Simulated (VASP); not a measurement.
# Be2Se: relaxation of cell and atoms with PBE

Crystal: Be2Se.

```
Be Se
1.0
     2.54565   -2.89533    0.00000
     2.54565    2.89533    0.00000
     0.00000    0.00000    2.92549
Be Se
2 1
Direct
  0.50000 0.00000 0.00000
  0.00000 0.50000 0.00000
  0.50000 0.50000 0.50000
```

The cell was generated, and may not be a known phase.

```json
{
  "Program": "VASP 6.6.1",
  "Task": "relaxation of cell and atoms",
  "Functional": "PBE",
  "Potentials or basis": "VASP PAW PBE potentials, release 64 (Be, Se)",
  "Cutoff": "600 eV",
  "k mesh": "5 × 5 × 7",
  "Occupations": "gaussian, width 0.2 eV",
  "Spin": "no spin polarisation",
  "Dipole correction": "no",
  "Further INCAR settings": "ALGO = Normal; EDIFF = 1e-07; IBRION = 2; EDIFFG = -0.08; NSW = 36; ISIF = 3"
}
```

- Relaxed volume: 13.59 Å³/atom
- Relaxed cell: a = 3.434 Å, b = 3.434 Å, c = 3.491 Å, α = 90.00°, β = 90.00°, γ = 97.95°
- Space group after relaxing (to 0.1 Å): Cmmm (No. 65)
- Energy gained by relaxing: 369.9 meV/atom
- Ionic steps: 7
- Pressure after relaxing: 0.0 GPa
- Band gap on the k mesh: zero (bands 5 and 6 overlap by 2.56 eV)

Stress tensor (GPa, compression positive):
```
 0.59  0.00  0.00
 0.00 -0.41  0.00
 0.00  0.00 -0.27
```

The path:
```
step  energy change (eV)  largest force (eV/Å)  pressure (GPa)  volume (Å³)
   1              0.0000                0.0000            2.09        43.12
   2             -0.9231                0.0000           -3.56        43.82
   3             -1.0633                0.0000           -4.34        43.78
   4             -1.0636                0.0000           -4.39        43.81
   5             -1.1068                0.0000           -0.52        41.09
   6             -1.1070                0.0000           -0.19        40.90
   7             -1.1098                0.0000           -0.03        40.76
```

Final structure:
```
Be Se
1.0
     2.25379   -2.59057    0.00000
     2.25379    2.59057    0.00000
     0.00000    0.00000    3.49079
Be Se
2 1
Cartesian
  3.3807 1.2953 0.0000
  1.1269 1.2953 0.0000
  2.2538 0.0000 1.7454
```

Levels at points of the mesh, in eV from the Fermi level:
| k point | band 3 | band 4 | band 5 | band 6 | band 7 | band 8 |
| --- | --- | --- | --- | --- | --- | --- |
| (0.00, 0.00, 0.00) | -3.88 | -3.54 | -2.22 | 2.76 | 3.08 | 4.20 |

Wall time 58 s on 1 thread of Intel Xeon 8481C (shared host), peak memory 0.18 GiB.

Caveat: a cell axis changed by over 15 % at a fixed basis, so the end point is rough.
